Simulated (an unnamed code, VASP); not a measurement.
# Two plane-wave programs on MgO

POSCAR

```
MgO
1.0
    2.5391396215      0.0000000000      0.0000000000
    0.0000000000      2.5391396215      0.0000000000
    0.0000000000      0.0000000000      2.6049512779
Mg O
1 1
Direct
    0.0000000000      0.0000000000      0.0000000000
    0.5000000000      0.5000000000      0.5000000000
```

INCAR.step1

```
SYSTEM = MgO
ALGO = Normal
EDIFF = 1E-5
ENCUT = 520
GGA = PE
ISIF = 2
ISMEAR = 0
LASPH = .True.
LREAL = .False.
LWAVE = .True.
NBANDS = 11
NELM = 100
PREC = Accurate
SIGMA = 0.01
```

The input INCAR.step2:

```
SYSTEM = MgO
ALGO = Normal
EDIFF = 1E-7
ENCUT = 520
GGA = PE
HFSCREEN = 0.2079
ISIF = 2
ISMEAR = 0
ISTART = 1
LASPH = .True.
LCHARG = .True.
LELF = .True.
LHFCALC = .True.
LREAL = .False.
LVHAR = .True.
LWAVE = .False.
NBANDS = 11
NELM = 100
PREC = Accurate
PRECFOCK = Normal
SIGMA = 0.01
```

Contents of KPOINTS:

```
k-points
0
Gamma
  6 6 6
  0 0 0
```

Input for the unnamed code:

```yaml
crystal:
  lattice:
    - [2.5391396215, 0.0, 0.0]
    - [0.0, 2.5391396215, 0.0]
    - [0.0, 0.0, 2.6049512779]
  atoms:
    - { symbol: Mg, position: [0.0, 0.0, 0.0] }
    - { symbol: O, position: [0.5, 0.5, 0.5] }
kpoints:
  mp_grid: { grid: [6, 6, 6] }
  band_path:
    path:
      - [0.0, 0.0, 0.0]
      - [0.0, 0.5, 0.0]
      - [0.5, 0.5, 0.0]
      - [0.5, 0.5, 0.5]
      - [0.0, 0.5, 0.5]
    npoints: 1
hamiltonian:
  xc: hse06
scf:
  occupations: { method: fixed }
  n_extra_bands: 4
output:
  forces: true
  stress: true
  eigenvalues: true
  write_density: true
  write_potential: true
  elf: true
  volumetric_format: npy
```

Change from the starting cell: epitaxial_xy strain -3.2%.

Alike in both runs: task single point; functional HSE06; k mesh 6 × 6 × 6; no spin polarisation.

```csv
,VASP,unnamed code
version,VASP 6.6.1,unnamed code
potentials or method,"VASP PAW PBE potentials, release 64 (Mg, O)","plane waves, PAW"
plane-wave cutoff (eV),520,420
occupations,"gaussian, width 0.01 eV",fixed
valence electrons in the cell,8,16
```

VASP gave:

| Quantity | Value |
| --- | --- |
| gap on the k mesh at the Fermi level (eV) | 4.80 |
| pressure (GPa) | 12.1 |
| traceless stress, the component that is largest in VASP (GPa) | -13.30 |

Problem. What did the unnamed code give for the same quantities?

Solution. gap on the k mesh at the Fermi level (eV): 4.86; pressure (GPa): 12.5; traceless stress, the component that is largest in VASP (GPa): -13.26.

VASP's potentials hold 8 valence electrons a cell and the unnamed code's 16, so a difference there can come from the potentials and not from the codes. The unnamed code's warnings: stress exchange threshold loose, stress scf threshold loose.

Cost of the runs:

- unnamed code: 6.8 s of wall time on 4 threads of an Arm Neoverse V1, started by `dft run input.yaml --threads 4 --pin off --max-ram 3686MiB --backend cpu --events-out ev --progress --plain --runs-dir out`.

Each run was timed once on a shared host, so it is rough. A run may also have computed things that aren't shown. The unnamed code was a development build. These times show the scale of the cost.
